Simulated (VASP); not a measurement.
# SiGe3Pt (P-6m2) in VASP: notebook

Runs on SiGe3Pt. Level: PBE. Tasks: single point.

Everything below comes from runs of VASP 6.6.1. Logs are shortened: lines on timing, memory, paths and dates and some standing lists are left out, and cuts for length are marked.

## 1. The cell of the first run

The structure is hexagonal, space group P-6m2 (No. 187). Conventional cell: a = 4.331 Å, b = 4.331 Å, c = 5.878 Å, α = 90.00°, β = 90.00°, γ = 120.00°. Si (site symmetry -6m2) has 8 Ge at 2.84 to 2.94 Å within 3.7 Å. Within 3.6 Å of Ge (site symmetry 3m) lie 5 Ge at 2.71 to 3.17 Å and 3 Si at 2.84 Å and 3 Pt at 2.96 Å. Within 3.3 Å of Ge (site symmetry -6m2) lie 3 Pt at 2.50 Å and 2 Si at 2.94 Å and 6 Ge at 2.96 Å. Pt (site symmetry -6m2) has 9 Ge at 2.50 to 2.96 Å within 3.3 Å.

The cell was generated, and may not be a known phase.

## 2. Single point, PBE

File INCAR:

```
PREC     = Accurate       # precision mode
ENCUT    = 500            # plane-wave cutoff, eV
EDIFF    = 1E-6           # SCF threshold, eV
ISMEAR   = 0              # smearing method
SIGMA    = 0.2            # smearing width, eV
LREAL    = F              # projectors in reciprocal space
LASPH    = T              # aspherical terms in the spheres
NELM     = 120            # most SCF steps
ALGO     = Normal         # electronic algorithm
ISIF     = 2              # what is computed and relaxed
LWAVE    = F              # write WAVECAR
LCHARG   = F              # write CHGCAR
GGA      = PE             # functional
NBANDS   = 36             # bands
GGA_COMPAT= F
```

File KPOINTS:

```
regular mesh
0
Gamma
  4 4 3
```

File POSCAR:

```
SiGe3Pt
1.0
    4.3312897450      0.0000000000      0.0000000000
   -2.1656448725      3.7510069503      0.0000000000
    0.0000000000      0.0000000000      5.8781959554
Si Ge Pt
1 3 1
Direct
    0.0000000000      0.0000000000      0.5000000000
    0.6666666667      0.3333333333      0.2694148572
    0.6666666667      0.3333333333      0.7305851428
    0.0000000000      0.0000000000      0.0000000000
    0.3333333333      0.6666666667      0.0000000000
```

Potentials or basis: VASP PAW PBE potentials, release 64 (Si, Ge_d, Pt).

Command:

```bash
cat potpaw_PBE.64/Si/POTCAR potpaw_PBE.64/Ge_d/POTCAR potpaw_PBE.64/Pt/POTCAR > POTCAR
mpirun -np 1 vasp_std > vasp.out
```

OUTCAR:

```text
PREC = Accurate
   ENCUT = 500
   EDIFF = 1E-6
   ISMEAR = 0
   LREAL = F
   LASPH = T
   NELM = 120
   ISIF = 2
   GGA = PE

 ion  position               nearest neighbor table
   1  0.000  0.000  0.500-   2 2.84   3 2.84   2 2.84   3 2.84   2 2.84   3 2.84   4 2.94   4 2.94

   2  0.667  0.333  0.269-   3 2.71   1 2.84   1 2.84   1 2.84   5 2.96   5 2.96   5 2.96
   3  0.667  0.333  0.731-   2 2.71   1 2.84   1 2.84   1 2.84   5 2.96   5 2.96   5 2.96
   4  0.000  0.000  0.000-   5 2.50   5 2.50   5 2.50   1 2.94   1 2.94
   5  0.333  0.667  0.000-   4 2.50   4 2.50   4 2.50   2 2.96   3 2.96   2 2.96   3 2.96   2 2.96
                             3 2.96

  LATTYP: Found a hexagonal cell.
 ALAT       =     4.3312897450
 C/A-ratio  =     1.3571467857

  Lattice vectors:

 A1 = (   4.3312897450,   0.0000000000,   0.0000000000)
 A2 = (  -2.1656448725,   3.7510069503,   0.0000000000)
 A3 = (   0.0000000000,   0.0000000000,   5.8781959554)

Analysis of symmetry for initial positions (statically):
=====================================================================
 Subroutine PRICEL returns:
 Original cell was already a primitive cell.

 Routine SETGRP: Setting up the symmetry group for a
 hexagonal supercell.

 Subroutine GETGRP returns: Found 12 space group operations
 (whereof 12 operations were pure point group operations)
 out of a pool of 24 trial point group operations.

The static configuration has the point symmetry D_3h.

Analysis of symmetry for dynamics (positions and initial velocities):
=====================================================================
 Subroutine PRICEL returns:
 Original cell was already a primitive cell.

 Routine SETGRP: Setting up the symmetry group for a
 hexagonal supercell.

 Subroutine GETGRP returns: Found 12 space group operations
 (whereof 12 operations were pure point group operations)
 out of a pool of 24 trial point group operations.

The dynamic configuration has the point symmetry D_3h.

 Subroutine INISYM returns: Found 12 space group operations
 (whereof 12 operations are pure point group operations),
 and found     1 'primitive' translations

----------------------------------------------------------------------------------------

                                     Primitive cell

  volume of cell :      95.5013

  direct lattice vectors                    reciprocal lattice vectors
     4.331289745  0.000000000  0.000000000     0.230878112  0.133297540  0.000000000
    -2.165644873  3.751006950  0.000000000     0.000000000  0.266595081  0.000000000
     0.000000000  0.000000000  5.878195955     0.000000000  0.000000000  0.170120222

  length of vectors
     4.331289745  4.331289745  5.878195955     0.266595081  0.266595081  0.170120222

  position of ions in fractional coordinates (direct lattice)
     0.000000000  0.000000000  0.500000000
     0.666666667  0.333333333  0.269414857
     0.666666667  0.333333333  0.730585143
     0.000000000  0.000000000  0.000000000
     0.333333333  0.666666667  0.000000000

  ion indices of the primitive-cell ions
   primitive index   ion index
                 1           1
                 2           2
                 3           3
                 4           4
                 5           5

----------------------------------------------------------------------------------------

 KPOINTS: regular mesh

Automatic generation of k-mesh.
 Grid dimensions read from file:
 generate k-points for:    4    4    3

 Generating k-lattice:

  Cartesian coordinates                     Fractional coordinates (reciprocal lattice)
     0.057719528  0.033324385  0.000000000     0.250000000  0.000000000  0.000000000
     0.000000000  0.066648770  0.000000000     0.000000000  0.250000000  0.000000000
     0.000000000  0.000000000  0.056706741     0.000000000  0.000000000  0.333333333

  Length of vectors
     0.066648770  0.066648770  0.056706741

  Shift w.r.t. Gamma in fractional coordinates (k-lattice)
     0.000000000  0.000000000  0.000000000

 Subroutine IBZKPT returns following result:
 ===========================================

 Found      8 irreducible k-points:

 Following reciprocal coordinates:
            Coordinates               Weight
  0.000000  0.000000  0.000000      1.000000
  0.250000  0.000000  0.000000      6.000000
  0.500000  0.000000  0.000000      3.000000
  0.250000  0.250000  0.000000      6.000000
  0.000000  0.000000  0.333333      2.000000
  0.250000  0.000000  0.333333     12.000000
  0.500000  0.000000  0.333333      6.000000
  0.250000  0.250000  0.333333     12.000000
   k-points           NKPTS =      8   k-points in BZ     NKDIM =      8   number of bands    NBANDS=     36
   number of dos      NEDOS =    301   number of ions     NIONS =      5
   total plane-waves  NPLWV =  49152
   dimension x,y,z NGX =    32 NGY =   32 NGZ =   48
   dimension x,y,z NGXF=    64 NGYF=   64 NGZF=   96
   ions per type =               1   3   1
   NGX,Y,Z   is equivalent  to a cutoff of  12.28, 12.28, 13.58 a.u.
   NGXF,Y,Z  is equivalent  to a cutoff of  24.56, 24.56, 27.15 a.u.
 SYSTEM =  unknown system
   PREC   = accura    normal or accurate (medium, high low for compatibility)
   ISTART =      0    job   : 0-new  1-cont  2-samecut
   ICHARG =      2    charge: 1-file 2-atom 10-const
   ISPIN  =      1    spin polarized calculation?
   LNONCOLLINEAR =      F non collinear calculations
   LSORBIT =      F    spin-orbit coupling
   LASPH  =      T    aspherical Exc in radial PAW
   ENCUT  =  500.0 eV  36.75 Ry    6.06 a.u.   7.90  7.90 10.72*2*pi/ulx,y,z
   NELM   =    120;   NELMIN=  2; NELMDL= -5     # of ELM steps
   EDIFF  = 0.1E-05   stopping-criterion for ELM
   LREAL  =      F    real-space projection
   EDIFFG = 0.1E-04   stopping-criterion for IOM
   NSW    =      0    number of steps for IOM
   IBRION =     -1    ionic relax: 0-MD 1-quasi-New 2-CG
   NFREE  =      0    steps in history (QN), initial steepest desc. (CG)
   ISIF   =      2    stress and relaxation
   ISYM   =      2    0-nonsym 1-usesym 2-fastsym
   POTIM  = 0.5000    time-step for ionic-motion
   TEBEG  =    0.0;   TEEND  =   0.0 temperature during run
   PSTRESS=    0.0 pullay stress
   NELECT =      56.0000    total number of electrons
   NUPDOWN=      -1.0000    fix difference up-down
   EMIN   =  10.00;   EMAX   =-10.00  energy-range for DOS
   EFERMI =   0.00;   METHOD = LEGACY
   ISMEAR =     0;   SIGMA  =   0.20  broadening in eV -4-tet -1-fermi 0-gaus
   EFERMI_NEDOS =   21; number of points for ismear=-14 and -15
   IALGO  =     38    algorithm
   IMIX   =      4    mixing-type and parameters
     AMIX     =   0.40;   BMIX     =  1.00
     AMIX_MAG =   1.60;   BMIX_MAG =  1.00
  volume/ion in A,a.u.               =      19.10       128.89
  Fermi-wavevector in a.u.,A,eV,Ry     =   1.370254  2.589405 25.546249  1.877596
  Thomas-Fermi vector in A             =   2.496057
   LORBIT       =      0    0 simple, 1 ext, 2 COOP (PROOUT), +10 PAW based schemes
   GGA     = PE    functional components
   LHFCALC =     F    Hartree Fock is set to
   AEXX    =    0.0000 exact exchange contribution
   IVDW    =     0    specifies the selected vdW correction
   LEPSILON=     F    determine dielectric tensor
   LRPA    =     F    only Hartree local field effects (RPA)
 non-spin polarized calculation
 Gauss-broadening in eV      SIGMA  =   0.20
  energy-cutoff  :      500.00
  volume of cell :       95.50
 maximum number of plane-waves:      2444
 NGX is ok and might be reduce to    32

 number of electron      56.0000018 magnetization

 Free energy of the ion-electron system (eV)
  ---------------------------------------------------
  ext. energy  EPLUGINS =         0.00000000
  ---------------------------------------------------
  free energy    TOTEN  =       -23.94087251 eV

  energy without entropy =      -23.89060443  energy(sigma->0) =      -23.91573847

 E-fermi :   6.8621     XC(G=0): -11.0141

 val. band max:        6.8156611080   @ k =   0.5000   0.0000   0.0000
 cond. band min:       6.9000751303   @ k =   0.2500   0.2500   0.0000
 fundamental gap:      0.0844140223
 Fermi energy:         6.8621051430

 k-point     1 :       0.0000    0.0000    0.0000
  band No.  band energies     occupation
      1     -17.9556      2.00000
      2     -17.9064      2.00000
      3     -17.9064      2.00000
      4     -17.8778      2.00000
      5     -17.8778      2.00000
      6     -17.8487      2.00000
[... 28 lines left out ...]
     35      10.4724      0.00000
     36      10.5423      0.00000

 k-point     2 :       0.2500    0.0000    0.0000
  band No.  band energies     occupation
      1     -17.9532      2.00000
      2     -17.9057      2.00000
      3     -17.9043      2.00000
      4     -17.8753      2.00000
      5     -17.8676      2.00000
      6     -17.8539      2.00000
[... 28 lines left out ...]
     35      11.3666      0.00000
     36      13.3838      0.00000

 k-point     3 :       0.5000    0.0000    0.0000
  band No.  band energies     occupation
      1     -17.9509      2.00000
      2     -17.9026      2.00000
      3     -17.9019      2.00000
      4     -17.8729      2.00000
      5     -17.8570      2.00000
      6     -17.8534      2.00000
[... 28 lines left out ...]
     35      13.5654      0.00000
     36      13.6539      0.00000

 k-point     4 :       0.2500    0.2500    0.0000
  band No.  band energies     occupation
      1     -17.9508      2.00000
      2     -17.9030      2.00000
      3     -17.9011      2.00000
      4     -17.8727      2.00000
      5     -17.8563      2.00000
      6     -17.8528      2.00000
[... 28 lines left out ...]
     35      13.3311      0.00000
     36      13.6980      0.00000

 k-point     5 :       0.0000    0.0000    0.3333
  band No.  band energies     occupation
      1     -17.9342      2.00000
      2     -17.8995      2.00000
      3     -17.8995      2.00000
      4     -17.8761      2.00000
      5     -17.8761      2.00000
      6     -17.8626      2.00000
[... 28 lines left out ...]
     35      10.1623      0.00000
     36      11.2348      0.00000

 k-point     6 :       0.2500    0.0000    0.3333
  band No.  band energies     occupation
      1     -17.9332      2.00000
      2     -17.8997      2.00000
      3     -17.8970      2.00000
      4     -17.8725      2.00000
      5     -17.8720      2.00000
      6     -17.8572      2.00000
[... 28 lines left out ...]
     35      11.1087      0.00000
     36      12.2934      0.00000

 k-point     7 :       0.5000    0.0000    0.3333
  band No.  band energies     occupation
      1     -17.9322      2.00000
      2     -17.8999      2.00000
      3     -17.8941      2.00000
      4     -17.8687      2.00000
      5     -17.8660      2.00000
      6     -17.8529      2.00000
[... 28 lines left out ...]
     35      13.0973      0.00000
     36      13.1555      0.00000

 k-point     8 :       0.2500    0.2500    0.3333
  band No.  band energies     occupation
      1     -17.9321      2.00000
      2     -17.9001      2.00000
      3     -17.8936      2.00000
      4     -17.8675      2.00000
      5     -17.8653      2.00000
      6     -17.8539      2.00000
[... 28 lines left out ...]
     35      11.2971      0.00000
     36      13.2201      0.00000

------------------------ aborting loop because EDIFF is reached ----------------------------------------

  FORCE on cell =-STRESS in cart. coord.  units (eV):
  Direction    XX          YY          ZZ          XY          YZ          ZX
  --------------------------------------------------------------------------------------
  -------------------------------------------------------------------------------------
  Total        0.0482503      0.0482503      0.1521728      0.0000000     -0.0000000      0.0000000
  in kB        0.8094710      0.8094710      2.5529281      0.0000000     -0.0000000      0.0000000
  external PRESSURE =       1.3906234 kB  Pullay stress =       0.0000000 kB

 VOLUME and BASIS-vectors are now :
 -----------------------------------------------------------------------------
  energy-cutoff  :      500.00
  volume of cell :       95.50
      direct lattice vectors                 reciprocal lattice vectors
     4.331289745  0.000000000  0.000000000     0.230878112  0.133297540  0.000000000
    -2.165644873  3.751006950  0.000000000     0.000000000  0.266595081  0.000000000
     0.000000000  0.000000000  5.878195955     0.000000000  0.000000000  0.170120222

 POSITION                                       TOTAL-FORCE (eV/Angst)
 -----------------------------------------------------------------------------------
      0.00000      0.00000      2.93910        -0.000000     -0.000000      0.000000
      2.16564      1.25034      1.58367        -0.000000      0.000000      0.003205
      2.16564      1.25034      4.29452         0.000000      0.000000     -0.003205
      0.00000      0.00000      0.00000        -0.000000      0.000000      0.000000
     -0.00000      2.50067      0.00000        -0.000000      0.000000      0.000000
 -----------------------------------------------------------------------------------
    total drift:                               -0.000002      0.000001      0.000000

  FREE ENERGIE OF THE ION-ELECTRON SYSTEM (eV)
  ---------------------------------------------------
  free  energy   TOTEN  =       -23.9408725069 eV

  energy  without entropy=      -23.8906044348  energy(sigma->0) =      -23.91573847
```

It used 26 s of CPU time on 1 thread of Intel(R) Xeon(R) Processor (Emerald Rapids) (shared host).

Results:

| Quantity | Value |
| --- | --- |
| Free energy | -23.9409 eV |
| Pressure | 0.1 GPa |
| Largest force | 0.003 eV/Å |
| Band gap on the k mesh | zero (bands 28 and 29 overlap by 0.73 eV) |

Forces on the atoms (eV/Å):
```
Si   0.000  0.000  0.000
Ge   0.000  0.000  0.003
Ge   0.000  0.000 -0.003
Ge   0.000  0.000  0.000
Pt   0.000  0.000  0.000
```

Caveat: the k points lie up to 0.42 Å⁻¹ apart, too coarse for converged energies and pressures of a metal; spin-orbit coupling is left out, which moves the levels of the heavy elements.

## 3. Single point, PBE

This run uses another cell than the first one, of 21.45 Å³/atom.

File INCAR:

```
SYSTEM = SiGe3Pt
PREC = Accurate ; ENCUT = 500
EDIFF = 1E-6 ; ISMEAR = 0
SIGMA = 0.2 ; LREAL = .False.
LASPH = .True. ; NELM = 120
ALGO = Normal ; ISIF = 2
LWAVE = .False. ; LCHARG = .True.
GGA = PE ; LELF = .True.
LVHAR = .True. ; NBANDS = 36
GGA_COMPAT = .False.
```

File KPOINTS:

```
regular mesh
0
Gamma
  4 4 3
  0 0 0
```

File POSCAR:

```
SiGe3Pt
1.0
    5.6086002803     -0.0000000037      0.0000000000
   -2.8043001369      4.8571903243      0.0000000000
    0.0000000000      0.0000000000      3.9360624938
Si Ge Pt
1 3 1
Direct
    0.6666666667      0.3333333333      0.5000000000
    0.1627296257      0.8372703743      0.5000000000
    0.1627296257      0.3254592514      0.5000000000
    0.6745407486      0.8372703743      0.5000000000
    0.3333333333      0.6666666667      0.0000000000
```

Potentials or basis: VASP PAW PBE potentials, release 64 (Si, Ge_d, Pt).

Command:

```bash
cat potpaw_PBE.64/Si/POTCAR potpaw_PBE.64/Ge_d/POTCAR potpaw_PBE.64/Pt/POTCAR > POTCAR
mpirun -np 1 vasp_std > vasp.out
```

Wall time 28 s (1 thread of Intel Xeon 8481C, shared host); peak memory 0.23 GiB.

Results (log left out):

* Free energy: -23.6284 eV
* Pressure: -0.6 GPa
* Largest force: 0.030 eV/Å
* Band gap on the k mesh: zero (bands 28 and 29 overlap by 0.69 eV)

Forces in eV/Å, atoms in the order of the input:
```
Si   0.000  0.000  0.000
Ge   0.026 -0.015  0.000
Ge   0.000  0.030  0.000
Ge  -0.026 -0.015  0.000
Pt   0.000  0.000  0.000
```

Stress tensor (GPa, compression positive):
```
-0.70  0.00  0.00
 0.00 -0.70  0.00
 0.00  0.00 -0.44
```

Levels at points of the mesh, in eV from the Fermi level:
```
           k point  band 25  band 26  band 27  band 28  band 29  band 30  band 31  band 32
(0.00, 0.00, 0.00)    -2.48    -2.13    -2.13    -1.49     3.02     3.36     4.81     4.81
(0.50, 0.00, 0.00)    -1.31    -0.65    -0.19     0.15     0.49     1.44     2.07     2.74
```

Caveat: the k points lie up to 0.53 Å⁻¹ apart, too coarse for converged energies and pressures of a metal; spin-orbit coupling is left out, which moves the levels of the heavy elements.

The gap in the log of VASP goes by the Fermi energy; the results here count the filled bands.